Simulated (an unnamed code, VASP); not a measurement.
One calculation of B4C3, two programs

The input INCAR:

```
SYSTEM = B4C3
  PREC = Accurate
  ENCUT = 600
  EDIFF = 1E-6
  ISMEAR = 0
  SIGMA = 0.1
  LREAL = .FALSE.
  LASPH = .TRUE.
  NELM = 60
  ALGO = Normal
  ISIF = 3
  LWAVE = .FALSE.
  LCHARG = .FALSE.
  GGA = PE
  IBRION = 2
  NSW = 90
  EDIFFG = -0.04
```

KPOINTS

```
regular mesh
0
G
  6 6 6
  0 0 0
```

File POSCAR:

```
B4C3
1.0
    3.6330049900      0.0000000000      0.0000000000
    0.0000000000      3.6330049900      0.0000000000
    0.0000000000      0.0000000000      3.6330049900
B C
4 3
Direct
    0.2456870000      0.2456870000      0.7543130000
    0.7543130000      0.7543130000      0.7543130000
    0.2456870000      0.7543130000      0.2456870000
    0.7543130000      0.2456870000      0.2456870000
    0.0000000000      0.0000000000      0.5000000000
    0.5000000000      0.0000000000      0.0000000000
    0.0000000000      0.5000000000      0.0000000000
```

Input for the unnamed code:

```yaml
crystal:
  lattice:
    - [3.63300499, 0.0, 0.0]
    - [0.0, 3.63300499, 0.0]
    - [0.0, 0.0, 3.63300499]
  atoms:
    - { symbol: B, position: [0.245687, 0.245687, 0.754313] }
    - { symbol: B, position: [0.754313, 0.754313, 0.754313] }
    - { symbol: B, position: [0.245687, 0.754313, 0.245687] }
    - { symbol: B, position: [0.754313, 0.245687, 0.245687] }
    - { symbol: C, position: [0.0, 0.0, 0.5] }
    - { symbol: C, position: [0.5, 0.0, 0.0] }
    - { symbol: C, position: [0.0, 0.5, 0.0] }
basis:
  ecutwfc: 420
kpoints:
  mp_grid: { grid: [6, 6, 6] }
hamiltonian:
  xc: pbe
scf:
  occupations: { method: gaussian, width: 0.1 }
  lower_state_search: "off"
output:
  forces: true
  stress: true
  eigenvalues: true
relax:
  adjacent_minimum: "off"
  f_tol: 0.04
  max_steps: 70
  cell: { stress_tol: 0.4 }
```

Alike in both runs: task relaxation of cell and atoms; functional PBE; k mesh 6 × 6 × 6; occupations gaussian, width 0.1 eV; no spin polarisation.

|  | VASP | unnamed code |
| --- | --- | --- |
| version | VASP 6.6.1 | unnamed code |
| potentials or method | VASP PAW PBE potentials, release 64 (B, C), cutoff 600 eV | scalar-relativistic, plane waves, PAW |
| valence electrons in the cell | 24 | 24 |

```tsv
	VASP	unnamed code	unnamed code less VASP
gap on the k mesh at the Fermi level, each at its own relaxed structure (eV)	none	none	-
relaxed volume (Å³/atom)	8.19	8.19	-0.006
relaxed cell length with the largest relative difference (Å)	3.856	3.855	-0.0009
```

A gap of «none» marks a metal or a gap that the smearing closes.

Noted on VASP's run: the volume moved by over 15 %.

How long it took:

- unnamed code: 18 s of wall time on 1 thread of an Arm Neoverse V1, started by `dft run input.yaml --threads 1 --pin off --max-ram 2560MiB --backend cpu --events-out ev --progress --plain --runs-dir out`.

Each time is that of a single run on a shared host, so it is rough. The unnamed code's time covers its whole relaxation, of 7 steps. The unnamed code was a development build.
